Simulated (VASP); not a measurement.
# Na (I4/mmm) in VASP: notebook, part 2 of 2

VASP 6.6.1. The steps go on from the part before.

## Step 3: Single point, r2SCAN

Input file POSCAR:

```
Na
1.0
   -2.2353752790      2.2353752790      1.9000689872
    2.2353752790     -2.2353752790      1.9000689872
    2.2353752790      2.2353752790     -1.9000689872
Na
1
Direct
    0.0000000000      0.0000000000      0.0000000000
```

Input file INCAR.step1:

```
SYSTEM = Na
ALGO = Normal
EDIFF = 1E-4
ENCUT = 520
GGA = PE
ISMEAR = 0
LASPH = .TRUE.
LCHARG = .FALSE.
LREAL = .FALSE.
LWAVE = .TRUE.
NBANDS = 10
NELM = 80
PREC = Accurate
SIGMA = 0.15
```

Input file INCAR.step2:

```
SYSTEM = Na
ALGO = Normal
EDIFF = 1E-7
ENCUT = 520
ISIF = 2
ISMEAR = 0
ISTART = 1
LASPH = .TRUE.
LCHARG = .FALSE.
LMIXTAU = .TRUE.
LREAL = .FALSE.
LWAVE = .FALSE.
METAGGA = R2SCAN
NBANDS = 10
NELM = 80
PREC = Accurate
SIGMA = 0.15
```

Input file KPOINTS:

```
k-points
0
G
  18 18 18
  0 0 0
```

Potentials or basis: VASP PAW PBE potentials, release 64 (Na_pv).

Launch:

```sh
cat potpaw_PBE.64/Na_pv/POTCAR > POTCAR
cp INCAR.step1 INCAR
mpirun -np 1 vasp_std > vasp.out
cp INCAR.step2 INCAR
mpirun -np 1 vasp_std > vasp.out
```

OUTCAR:

```text
SYSTEM = Na
   EDIFF = 1E-7
   ENCUT = 520
   ISIF = 2
   ISMEAR = 0
   ISTART = 1
   LASPH = .TRUE.
   LREAL = .FALSE.
   METAGGA = R2SCAN
   NELM = 80
   PREC = Accurate

 ion  position               nearest neighbor table
   1  0.000  0.000  0.000-

  LATTYP: Found a body centered tetragonal cell.
 ALAT       =     4.4707505580
 C/A-ratio  =     0.8500000000

  Lattice vectors:

 A1 = (  -2.2353752790,   2.2353752790,   1.9000689872)
 A2 = (   2.2353752790,  -2.2353752790,   1.9000689872)
 A3 = (   2.2353752790,   2.2353752790,  -1.9000689872)

Analysis of symmetry for initial positions (statically):
=====================================================================
 Subroutine PRICEL returns:
 Original cell was already a primitive cell.

 Routine SETGRP: Setting up the symmetry group for a
 body centered tetragonal supercell.

 Subroutine GETGRP returns: Found 16 space group operations
 (whereof 16 operations were pure point group operations)
 out of a pool of 16 trial point group operations.

The static configuration has the point symmetry D_4h.

Analysis of symmetry for dynamics (positions and initial velocities):
=====================================================================
 Subroutine PRICEL returns:
 Original cell was already a primitive cell.

 Routine SETGRP: Setting up the symmetry group for a
 body centered tetragonal supercell.

 Subroutine GETGRP returns: Found 16 space group operations
 (whereof 16 operations were pure point group operations)
 out of a pool of 16 trial point group operations.

The dynamic configuration has the point symmetry D_4h.

 Subroutine INISYM returns: Found 16 space group operations
 (whereof 16 operations are pure point group operations),
 and found     1 'primitive' translations

----------------------------------------------------------------------------------------

                                     Primitive cell

  volume of cell :      37.9778

  direct lattice vectors                    reciprocal lattice vectors
    -2.235375279  2.235375279  1.900068987     0.000000000  0.223676089  0.263148340
     2.235375279 -2.235375279  1.900068987     0.223676089  0.000000000  0.263148340
     2.235375279  2.235375279 -1.900068987     0.223676089  0.223676089  0.000000000

  length of vectors
     3.688369210  3.688369210  3.688369210     0.345366532  0.345366532  0.316325759

  position of ions in fractional coordinates (direct lattice)
     0.000000000  0.000000000  0.000000000

  ion indices of the primitive-cell ions
   primitive index   ion index
                 1           1

----------------------------------------------------------------------------------------

 KPOINTS: k-points

Automatic generation of k-mesh.
 Grid dimensions read from file:
 generate k-points for:   18   18   18

 Generating k-lattice:

  Cartesian coordinates                     Fractional coordinates (reciprocal lattice)
     0.000000000  0.012426449  0.014619352     0.055555556  0.000000000 -0.000000000
     0.012426449  0.000000000  0.014619352     0.000000000  0.055555556 -0.000000000
     0.012426449  0.012426449  0.000000000     0.000000000  0.000000000  0.055555556

  Length of vectors
     0.019187030  0.019187030  0.017573653

  Shift w.r.t. Gamma in fractional coordinates (k-lattice)
     0.000000000  0.000000000  0.000000000

 Subroutine IBZKPT returns following result:
 ===========================================

 Found    480 irreducible k-points:

 Following reciprocal coordinates:
            Coordinates               Weight
  0.000000  0.000000  0.000000      1.000000
  0.055556 -0.000000  0.000000      8.000000
  0.111111 -0.000000  0.000000      8.000000
  0.166667 -0.000000  0.000000      8.000000
  0.222222 -0.000000  0.000000      8.000000
  0.277778 -0.000000  0.000000      8.000000
[... 16 lines left out ...]
 -0.277778  0.055556 -0.000000     16.000000
 -0.222222  0.055556 -0.000000     16.000000
 [... further k-points ...]
   k-points           NKPTS =    480   k-points in BZ     NKDIM =    480   number of bands    NBANDS=     10
   number of dos      NEDOS =    301   number of ions     NIONS =      1
   total plane-waves  NPLWV =  21952
   dimension x,y,z NGX =    28 NGY =   28 NGZ =   28
   dimension x,y,z NGXF=    56 NGYF=   56 NGZF=   56
   ions per type =               1
   NGX,Y,Z   is equivalent  to a cutoff of  12.62, 12.62, 12.62 a.u.
   NGXF,Y,Z  is equivalent  to a cutoff of  25.24, 25.24, 25.24 a.u.
 SYSTEM =  Na
   PREC   = accura    normal or accurate (medium, high low for compatibility)
   ISTART =      1    job   : 0-new  1-cont  2-samecut
   ICHARG =      0    charge: 1-file 2-atom 10-const
   ISPIN  =      1    spin polarized calculation?
   LNONCOLLINEAR =      F non collinear calculations
   LSORBIT =      F    spin-orbit coupling
   LASPH  =      T    aspherical Exc in radial PAW
   ENCUT  =  520.0 eV  38.22 Ry    6.18 a.u.   6.86  6.86  6.86*2*pi/ulx,y,z
   NELM   =     80;   NELMIN=  2; NELMDL=  0     # of ELM steps
   EDIFF  = 0.1E-06   stopping-criterion for ELM
   LREAL  =      F    real-space projection
   EDIFFG = 0.1E-05   stopping-criterion for IOM
   NSW    =      0    number of steps for IOM
   IBRION =     -1    ionic relax: 0-MD 1-quasi-New 2-CG
   NFREE  =      0    steps in history (QN), initial steepest desc. (CG)
   ISIF   =      2    stress and relaxation
   ISYM   =      2    0-nonsym 1-usesym 2-fastsym
   POTIM  = 0.5000    time-step for ionic-motion
   TEBEG  =    0.0;   TEEND  =   0.0 temperature during run
   PSTRESS=    0.0 pullay stress
   NELECT =       7.0000    total number of electrons
   NUPDOWN=      -1.0000    fix difference up-down
   EMIN   =  10.00;   EMAX   =-10.00  energy-range for DOS
   EFERMI =   0.00;   METHOD = LEGACY
   ISMEAR =     0;   SIGMA  =   0.15  broadening in eV -4-tet -1-fermi 0-gaus
   EFERMI_NEDOS =   21; number of points for ismear=-14 and -15
   IALGO  =     38    algorithm
   IMIX   =      4    mixing-type and parameters
     AMIX     =   0.40;   BMIX     =  1.00
     AMIX_MAG =   1.60;   BMIX_MAG =  1.00
  volume/ion in A,a.u.               =      37.98       256.29
  Fermi-wavevector in a.u.,A,eV,Ry     =   0.931674  1.760609 11.810087  0.868017
  Thomas-Fermi vector in A             =   2.058192
   LORBIT       =      0    0 simple, 1 ext, 2 COOP (PROOUT), +10 PAW based schemes
   METAGGA = R2SCAN    functional components
   LHFCALC =     F    Hartree Fock is set to
   AEXX    =    0.0000 exact exchange contribution
   IVDW    =     0    specifies the selected vdW correction
   LEPSILON=     F    determine dielectric tensor
   LRPA    =     F    only Hartree local field effects (RPA)
 non-spin polarized calculation
 Gauss-broadening in eV      SIGMA  =   0.15
  energy-cutoff  :      520.00
  volume of cell :       37.98
 maximum number of plane-waves:      1045
   NGX = 13   NGY = 13   NGZ = 13

 number of electron       7.0000001 magnetization

 Free energy of the ion-electron system (eV)
  ---------------------------------------------------
  ext. energy  EPLUGINS =         0.00000000
  ---------------------------------------------------
  free energy    TOTEN  =        -3.54968679 eV

  energy without entropy =       -3.54487310  energy(sigma->0) =       -3.54727995

 E-fermi :   0.2866     XC(G=0):  -6.8497

 val. band max:        0.2807555022   @ k =   0.2222   0.2222   0.0556
 cond. band min:       0.3115862628   @ k =   0.5000   0.1667   0.0000
 fundamental gap:      0.0308307606
 Fermi energy:         0.2865666399

 k-point     1 :       0.0000    0.0000    0.0000
  band No.  band energies     occupation
      1     -25.7614      2.00000
      2     -25.7588      2.00000
      3     -25.7586      2.00000
      4      -3.1569      2.00000
      5      10.9103      0.00000
      6      12.4715      0.00000
      7      12.8220      0.00000
      8      12.8223      0.00000
      9      13.7057      0.00000
     10      13.7062      0.00000

 k-point     2 :       0.0556   -0.0000    0.0000
  band No.  band energies     occupation
      1     -25.7622      2.00000
      2     -25.7591      2.00000
      3     -25.7589      2.00000
      4      -3.0957      2.00000
      5      10.6589      0.00000
      6      11.8130      0.00000
      7      13.0015      0.00000
      8      13.0216      0.00000
      9      13.4319      0.00000
     10      13.4684      0.00000
[... 274 lines left out ...]
 k-point    24 :      -0.2222    0.0556   -0.0000
  band No.  band energies     occupation
      1     -25.7716      2.00000
      2     -25.7628      2.00000
      3     -25.7605      2.00000
      4      -2.4058      2.00000
      5       8.4348      0.00000
      6       9.1129      0.00000
      7      10.8827      0.00000
      8      11.6449      0.00000
      9      13.7742      0.00000
     10      15.1790      0.00000

 [... further k-points ...]
[... 5 lines left out ...]
  --------------------------------------------------------------------------------------
  -------------------------------------------------------------------------------------
  Total       -0.0655992     -0.0655992      0.0683676      0.0000000     -0.0000000      0.0000000
  in kB       -2.7674461     -2.7674461      2.8842333      0.0000000     -0.0000000      0.0000000
  external PRESSURE =      -0.8835530 kB  Pullay stress =       0.0000000 kB

 VOLUME and BASIS-vectors are now :
 -----------------------------------------------------------------------------
  energy-cutoff  :      520.00
  volume of cell :       37.98
      direct lattice vectors                 reciprocal lattice vectors
    -2.235375279  2.235375279  1.900068987     0.000000000  0.223676089  0.263148340
     2.235375279 -2.235375279  1.900068987     0.223676089  0.000000000  0.263148340
     2.235375279  2.235375279 -1.900068987     0.223676089  0.223676089  0.000000000

 POSITION                                       TOTAL-FORCE (eV/Angst)
 -----------------------------------------------------------------------------------
      0.00000      0.00000      0.00000        -0.000000      0.000000      0.000000
 -----------------------------------------------------------------------------------
    total drift:                               -0.000000     -0.000000     -0.000000

  FREE ENERGIE OF THE ION-ELECTRON SYSTEM (eV)
  ---------------------------------------------------
  free  energy   TOTEN  =        -3.5496867943 eV

  energy  without entropy=       -3.5448730983  energy(sigma->0) =       -3.54727995
```

OSZICAR.step1:

```text
N       E                     dE             d eps       ncg     rms          rms(c)
DAV:   1     0.273318041442E+02    0.27332E+02   -0.37525E+03  9620   0.578E+02
DAV:   2    -0.709240363670E+00   -0.28041E+02   -0.27898E+02  9928   0.146E+02
DAV:   3    -0.130337755593E+01   -0.59414E+00   -0.59353E+00 11508   0.233E+01
DAV:   4    -0.130838940260E+01   -0.50118E-02   -0.50115E-02 11270   0.211E+00
DAV:   5    -0.130846050806E+01   -0.71105E-04   -0.71105E-04 10808   0.249E-01    0.203E-01
DAV:   6    -0.130805410517E+01    0.40640E-03   -0.48343E-04 11232   0.262E-01    0.137E-01
DAV:   7    -0.130775616730E+01    0.29794E-03   -0.10039E-03 10664   0.314E-01    0.158E-02
DAV:   8    -0.130774853814E+01    0.76292E-05   -0.44617E-05  5726   0.112E-01
   1 F= -.13077485E+01 E0= -.13052230E+01  d E =-.505101E-02
```

Wall time 5.3 min (1 thread of Intel Xeon 6975P-C (Granite Rapids), shared host); peak memory 0.27 GiB.

Results:

```
Free energy            : -3.5497 eV
Pressure               : -0.1 GPa
Band gap on the k mesh : zero (an odd number of electrons rules out a gap without spin polarisation)
```

Caveat: the PAW data sets were made with another functional, which shifts forces and pressure a little.

The gap in the log of VASP goes by the Fermi energy; the results here count the filled bands.